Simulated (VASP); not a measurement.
# W3Cl (P6_322) in VASP: single point with PBE

Aim: the single point of W3Cl with PBE.

Everything below comes from runs of VASP 6.6.1. Logs are shortened: lines on timing, memory, paths and dates and some standing lists are left out, and cuts for length are marked.

**1. The cell of the first run**

Symmetry: P6_322, No. 182, hexagonal system. Conventional cell: a = 6.531 Å, b = 6.531 Å, c = 4.380 Å, α = 90.00°, β = 90.00°, γ = 120.00°. W (site symmetry 2) has 6 W at 2.64 to 2.67 Å and 2 Cl at 2.79 Å within 3.5 Å. Within 3.7 Å of Cl (site symmetry 32) lie 6 W at 2.79 Å.

The cell was generated, and may not be a known phase.

**2. Single point, PBE**

INCAR reads:

```
  PREC = Accurate
  ENCUT = 500
  EDIFF = 1E-6
  ISMEAR = 0
  SIGMA = 0.2
  LREAL = F
  LASPH = T
  NELM = 120
  ALGO = Normal
  ISIF = 2
  LWAVE = F
  LCHARG = T
  GGA = PE
  LELF = T
  LVHAR = T
  NBANDS = 59
  GGA_COMPAT = F
```

KPOINTS reads:

```
Automatic mesh
0
Gamma
  3 3 3
```

POSCAR reads:

```
W3Cl
1.0
    6.5312383153      0.0000000000      0.0000000000
   -3.2656191577      5.6562182993      0.0000000000
    0.0000000000      0.0000000000      4.3801239179
W Cl
6 2
Direct
    0.0000000000      0.7662866572      0.5000000000
    0.0000000000      0.2337133428      0.0000000000
    0.7662866572      0.7662866572      0.0000000000
    0.7662866572      0.0000000000      0.5000000000
    0.2337133428      0.2337133428      0.5000000000
    0.2337133428      0.0000000000      0.0000000000
    0.6666666667      0.3333333333      0.7500000000
    0.3333333333      0.6666666667      0.2500000000
```

Potentials or basis: VASP PAW PBE potentials, release 64 (W_sv, Cl).

Run with:

```bash
$ cat potpaw_PBE.64/W_sv/POTCAR potpaw_PBE.64/Cl/POTCAR > POTCAR
$ mpirun -np 1 vasp_std > vasp.out
```

OUTCAR:

```text
PREC = Accurate
   ENCUT = 500
   EDIFF = 1E-6
   ISMEAR = 0
   LREAL = F
   LASPH = T
   NELM = 120
   ISIF = 2
   GGA = PE

 ion  position               nearest neighbor table
   1  0.000  0.766  0.500-   4 2.64   5 2.64   3 2.67   3 2.67   6 2.67   6 2.67   8 2.79   7 2.79

   2  0.000  0.234  0.000-   6 2.64   3 2.64   5 2.67   5 2.67   4 2.67   4 2.67   7 2.79   8 2.79

   3  0.766  0.766  0.000-   6 2.64   2 2.64   1 2.67   1 2.67   4 2.67   4 2.67   8 2.79   7 2.79

   4  0.766  0.000  0.500-   5 2.64   1 2.64   2 2.67   2 2.67   3 2.67   3 2.67   7 2.79   8 2.79

   5  0.234  0.234  0.500-   4 2.64   1 2.64   2 2.67   2 2.67   6 2.67   6 2.67   7 2.79   8 2.79

   6  0.234  0.000  0.000-   3 2.64   2 2.64   1 2.67   1 2.67   5 2.67   5 2.67   8 2.79   7 2.79

   7  0.667  0.333  0.750-   2 2.79   4 2.79   6 2.79   1 2.79   5 2.79   3 2.79
   8  0.333  0.667  0.250-   1 2.79   6 2.79   4 2.79   2 2.79   3 2.79   5 2.79

  LATTYP: Found a hexagonal cell.
 ALAT       =     6.5312383153
 C/A-ratio  =     0.6706421825

  Lattice vectors:

 A1 = (   6.5312383153,   0.0000000000,   0.0000000000)
 A2 = (  -3.2656191577,   5.6562182993,   0.0000000000)
 A3 = (   0.0000000000,   0.0000000000,   4.3801239179)

Analysis of symmetry for initial positions (statically):
=====================================================================
 Subroutine PRICEL returns:
 Original cell was already a primitive cell.

 Routine SETGRP: Setting up the symmetry group for a
 hexagonal supercell.

 Subroutine GETGRP returns: Found 12 space group operations
 (whereof  6 operations were pure point group operations)
 out of a pool of 24 trial point group operations.

The static configuration has the point symmetry D_3 .
 The point group associated with its full space group is D_6 .

Analysis of symmetry for dynamics (positions and initial velocities):
=====================================================================
 Subroutine PRICEL returns:
 Original cell was already a primitive cell.

 Routine SETGRP: Setting up the symmetry group for a
 hexagonal supercell.

 Subroutine GETGRP returns: Found 12 space group operations
 (whereof  6 operations were pure point group operations)
 out of a pool of 24 trial point group operations.

The dynamic configuration has the point symmetry D_3 .
 The point group associated with its full space group is D_6 .

 Subroutine INISYM returns: Found 12 space group operations
 (whereof  6 operations are pure point group operations),
 and found     1 'primitive' translations

----------------------------------------------------------------------------------------

                                     Primitive cell

  volume of cell :     161.8110

  direct lattice vectors                    reciprocal lattice vectors
     6.531238315  0.000000000  0.000000000     0.153110322  0.088398285  0.000000000
    -3.265619158  5.656218299  0.000000000     0.000000000  0.176796571  0.000000000
     0.000000000  0.000000000  4.380123918     0.000000000  0.000000000  0.228304043

  length of vectors
     6.531238315  6.531238315  4.380123918     0.176796571  0.176796571  0.228304043

  position of ions in fractional coordinates (direct lattice)
     0.000000000  0.766286657  0.500000000
     0.000000000  0.233713343  0.000000000
     0.766286657  0.766286657  0.000000000
     0.766286657  0.000000000  0.500000000
     0.233713343  0.233713343  0.500000000
     0.233713343  0.000000000  0.000000000
     0.666666667  0.333333333  0.750000000
     0.333333333  0.666666667  0.250000000

  ion indices of the primitive-cell ions
   primitive index   ion index
                 1           1
                 2           2
                 3           3
                 4           4
                 5           5
                 6           6
                 7           7
                 8           8

----------------------------------------------------------------------------------------

 KPOINTS: Automatic mesh

Automatic generation of k-mesh.
 Grid dimensions read from file:
 generate k-points for:    3    3    3

 Generating k-lattice:

  Cartesian coordinates                     Fractional coordinates (reciprocal lattice)
     0.051036774  0.029466095  0.000000000     0.333333333 -0.000000000  0.000000000
     0.000000000  0.058932190  0.000000000     0.000000000  0.333333333  0.000000000
     0.000000000  0.000000000  0.076101348     0.000000000  0.000000000  0.333333333

  Length of vectors
     0.058932190  0.058932190  0.076101348

  Shift w.r.t. Gamma in fractional coordinates (k-lattice)
     0.000000000  0.000000000  0.000000000

 Subroutine IBZKPT returns following result:
 ===========================================

 Found      6 irreducible k-points:

 Following reciprocal coordinates:
            Coordinates               Weight
  0.000000  0.000000  0.000000      1.000000
  0.333333 -0.000000  0.000000      6.000000
  0.333333  0.333333  0.000000      2.000000
  0.000000  0.000000  0.333333      2.000000
  0.333333 -0.000000  0.333333     12.000000
  0.333333  0.333333  0.333333      4.000000
   k-points           NKPTS =      6   k-points in BZ     NKDIM =      6   number of bands    NBANDS=     59
   number of dos      NEDOS =    301   number of ions     NIONS =      8
   total plane-waves  NPLWV =  73728
   dimension x,y,z NGX =    48 NGY =   48 NGZ =   32
   dimension x,y,z NGXF=    96 NGYF=   96 NGZF=   64
   ions per type =               6   2
   NGX,Y,Z   is equivalent  to a cutoff of  12.22, 12.22, 12.15 a.u.
   NGXF,Y,Z  is equivalent  to a cutoff of  24.44, 24.44, 24.29 a.u.
 SYSTEM =  unknown system
   PREC   = accura    normal or accurate (medium, high low for compatibility)
   ISTART =      0    job   : 0-new  1-cont  2-samecut
   ICHARG =      2    charge: 1-file 2-atom 10-const
   ISPIN  =      1    spin polarized calculation?
   LNONCOLLINEAR =      F non collinear calculations
   LSORBIT =      F    spin-orbit coupling
   LASPH  =      T    aspherical Exc in radial PAW
   ENCUT  =  500.0 eV  36.75 Ry    6.06 a.u.  11.91 11.91  7.99*2*pi/ulx,y,z
   NELM   =    120;   NELMIN=  2; NELMDL= -5     # of ELM steps
   EDIFF  = 0.1E-05   stopping-criterion for ELM
   LREAL  =      F    real-space projection
   EDIFFG = 0.1E-04   stopping-criterion for IOM
   NSW    =      0    number of steps for IOM
   IBRION =     -1    ionic relax: 0-MD 1-quasi-New 2-CG
   NFREE  =      0    steps in history (QN), initial steepest desc. (CG)
   ISIF   =      2    stress and relaxation
   ISYM   =      2    0-nonsym 1-usesym 2-fastsym
   POTIM  = 0.5000    time-step for ionic-motion
   TEBEG  =    0.0;   TEEND  =   0.0 temperature during run
   PSTRESS=    0.0 pullay stress
   NELECT =      98.0000    total number of electrons
   NUPDOWN=      -1.0000    fix difference up-down
   EMIN   =  10.00;   EMAX   =-10.00  energy-range for DOS
   EFERMI =   0.00;   METHOD = LEGACY
   ISMEAR =     0;   SIGMA  =   0.20  broadening in eV -4-tet -1-fermi 0-gaus
   EFERMI_NEDOS =   21; number of points for ismear=-14 and -15
   IALGO  =     38    algorithm
   IMIX   =      4    mixing-type and parameters
     AMIX     =   0.40;   BMIX     =  1.00
     AMIX_MAG =   1.60;   BMIX_MAG =  1.00
  volume/ion in A,a.u.               =      20.23       136.49
  Fermi-wavevector in a.u.,A,eV,Ry     =   1.385099  2.617458 26.102768  1.918499
  Thomas-Fermi vector in A             =   2.509541
   LORBIT       =      0    0 simple, 1 ext, 2 COOP (PROOUT), +10 PAW based schemes
   GGA     = PE    functional components
   LHFCALC =     F    Hartree Fock is set to
   AEXX    =    0.0000 exact exchange contribution
   IVDW    =     0    specifies the selected vdW correction
   LEPSILON=     F    determine dielectric tensor
   LRPA    =     F    only Hartree local field effects (RPA)
 non-spin polarized calculation
 Gauss-broadening in eV      SIGMA  =   0.20
  energy-cutoff  :      500.00
  volume of cell :      161.81
 maximum number of plane-waves:      4137
 NGX is ok and might be reduce to    48

 number of electron      98.0000015 magnetization

 Free energy of the ion-electron system (eV)
  ---------------------------------------------------
  ext. energy  EPLUGINS =         0.00000000
  ---------------------------------------------------
  free energy    TOTEN  =       -73.15853588 eV

  energy without entropy =      -72.98555986  energy(sigma->0) =      -73.07204787

 E-fermi :   7.7558     XC(G=0): -11.3451

 val. band max:        7.7394992146   @ k =   0.0000   0.0000   0.0000
 cond. band min:       7.8161750269   @ k =   0.0000   0.0000   0.0000
 fundamental gap:      0.0766758123
 Fermi energy:         7.7558307955

 k-point     1 :       0.0000    0.0000    0.0000
  band No.  band energies     occupation
      1     -66.2500      2.00000
      2     -66.1418      2.00000
      3     -66.1418      2.00000
      4     -66.0883      2.00000
      5     -66.0617      2.00000
      6     -66.0617      2.00000
[... 51 lines left out ...]
     58       9.7545      0.00000
     59       9.7549      0.00000

 k-point     2 :       0.3333   -0.0000    0.0000
  band No.  band energies     occupation
      1     -66.2499      2.00000
      2     -66.1419      2.00000
      3     -66.1419      2.00000
      4     -66.0883      2.00000
      5     -66.0616      2.00000
      6     -66.0616      2.00000
[... 51 lines left out ...]
     58      10.0063      0.00000
     59      10.0574      0.00000

 k-point     3 :       0.3333    0.3333    0.0000
  band No.  band energies     occupation
      1     -66.2498      2.00000
      2     -66.1419      2.00000
      3     -66.1419      2.00000
      4     -66.0883      2.00000
      5     -66.0616      2.00000
      6     -66.0616      2.00000
[... 51 lines left out ...]
     58       9.9898      0.00000
     59      10.1581      0.00000

 k-point     4 :       0.0000    0.0000    0.3333
  band No.  band energies     occupation
      1     -66.2098      2.00000
      2     -66.1290      2.00000
      3     -66.1221      2.00000
      4     -66.1216      2.00000
      5     -66.0820      2.00000
      6     -66.0815      2.00000
[... 51 lines left out ...]
     58      10.1132      0.00000
     59      10.2177      0.00000

 k-point     5 :       0.3333   -0.0000    0.3333
  band No.  band energies     occupation
      1     -66.2098      2.00000
      2     -66.1290      2.00000
      3     -66.1221      2.00000
      4     -66.1216      2.00000
      5     -66.0819      2.00000
      6     -66.0815      2.00000
[... 51 lines left out ...]
     58      10.1624      0.00000
     59      10.4132      0.00000

 k-point     6 :       0.3333    0.3333    0.3333
  band No.  band energies     occupation
      1     -66.2098      2.00000
      2     -66.1290      2.00000
      3     -66.1221      2.00000
      4     -66.1217      2.00000
      5     -66.0820      2.00000
      6     -66.0815      2.00000
[... 51 lines left out ...]
     58      10.2747      0.00000
     59      10.3494      0.00000

------------------------ aborting loop because EDIFF is reached ----------------------------------------

  FORCE on cell =-STRESS in cart. coord.  units (eV):
  Direction    XX          YY          ZZ          XY          YZ          ZX
  --------------------------------------------------------------------------------------
  -------------------------------------------------------------------------------------
  Total        0.6452431      0.6452431      0.1341347     -0.0000000      0.0000000      0.0000000
  in kB        6.3888968      6.3888968      1.3281395     -0.0000000      0.0000000      0.0000000
  external PRESSURE =       4.7019777 kB  Pullay stress =       0.0000000 kB

 VOLUME and BASIS-vectors are now :
 -----------------------------------------------------------------------------
  energy-cutoff  :      500.00
  volume of cell :      161.81
      direct lattice vectors                 reciprocal lattice vectors
     6.531238315  0.000000000  0.000000000     0.153110322  0.088398285  0.000000000
    -3.265619158  5.656218299  0.000000000     0.000000000  0.176796571  0.000000000
     0.000000000  0.000000000  4.380123918     0.000000000  0.000000000  0.228304043

 POSITION                                       TOTAL-FORCE (eV/Angst)
 -----------------------------------------------------------------------------------
     -2.50240      4.33428      2.19006         0.044890     -0.077751      0.000000
     -0.76322      1.32193      0.00000        -0.044890      0.077751     -0.000000
      2.50240      4.33428      0.00000        -0.044890     -0.077751      0.000000
      5.00480      0.00000      2.19006        -0.089780      0.000000      0.000000
      0.76322      1.32193      2.19006         0.044890      0.077751     -0.000000
      1.52644      0.00000      0.00000         0.089780      0.000000     -0.000000
      3.26562      1.88541      3.28509        -0.000000      0.000000      0.000000
     -0.00000      3.77081      1.09503        -0.000000      0.000000     -0.000000
 -----------------------------------------------------------------------------------
    total drift:                               -0.000001      0.000000     -0.000000

  FREE ENERGIE OF THE ION-ELECTRON SYSTEM (eV)
  ---------------------------------------------------
  free  energy   TOTEN  =       -73.1585358814 eV

  energy  without entropy=      -72.9855598559  energy(sigma->0) =      -73.07204787
```

Run time: 76 s. Hardware: 1 thread of Intel Xeon 8481C, shared host; peak memory 0.26 GiB.

Results:

* Free energy: -73.1585 eV
* Pressure: 0.5 GPa
* Largest force: 0.090 eV/Å
* Band gap on the k mesh: zero (bands 49 and 50 overlap by 0.16 eV)

Forces on the atoms (eV/Å):
```
W    0.045 -0.078  0.000
W   -0.045  0.078  0.000
W   -0.045 -0.078  0.000
W   -0.090  0.000  0.000
W    0.045  0.078  0.000
W    0.090  0.000  0.000
Cl   0.000  0.000  0.000
Cl   0.000  0.000  0.000
```

Stress tensor (GPa, compression positive):
```
0.64 0.00 0.00
0.00 0.64 0.00
0.00 0.00 0.13
```

Caveat: the k points lie up to 0.48 Å⁻¹ apart; spin-orbit coupling is left out, which moves the levels of the heavy elements.

The gap in the log of VASP goes by the Fermi energy; the results here count the filled bands.